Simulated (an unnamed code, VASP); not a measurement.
One calculation of Al2Cu, two programs

```
CELL_PARAMETERS angstrom
-3.02602 3.02602 2.44215
3.02602 -3.02602 2.44215
3.02602 3.02602 -2.44215
ATOMIC_POSITIONS crystal
Al 0.34126 0.15874 0.50000
Al 0.15874 0.65874 0.81747
Al 0.84126 0.34126 0.18253
Al 0.65874 0.84126 0.50000
Cu 0.75000 0.75000 0.00000
Cu 0.25000 0.25000 0.00000
```

Alike in both runs: functional PBE; k mesh 10 × 10 × 10; occupations gaussian, width 0.1 eV; no spin polarisation.

The unnamed code relaxed the structure, and its values are those at the end. VASP's run is a single point on that final structure, the one shown.

|  | VASP | unnamed code |
| --- | --- | --- |
| version | VASP 6.6.1 | unnamed code |
| potentials or method | VASP PAW PBE potentials, release 64 (Al, Cu) | scalar-relativistic, plane waves, PAW |
| plane-wave cutoff (eV) | 520 | 420 |
| valence electrons in the cell | 34 | 50 |

```csv
,VASP,unnamed code,unnamed code less VASP
gap on the k mesh at the Fermi level (eV),none,none,-
pressure (GPa),0.1,0.0,-0.14
```

A gap of «none» marks a metal or a gap that the smearing closes. VASP's potentials hold 34 valence electrons a cell and the unnamed code's 50, so a difference there can come from the potentials and not from the codes.

Time and hardware:

- unnamed code: 41 s of wall time on 1 thread of an Intel Xeon 6975P-C (Granite Rapids), started by `dft run input.yaml --threads 1 --pin off --max-ram 2560MiB --backend cpu --events-out ev --progress --plain --runs-dir out`.

Each time is that of a single run on a host shared with other jobs, which can slow it. The unnamed code's time covers its whole relaxation, of 5 steps. The unnamed code was a development build.
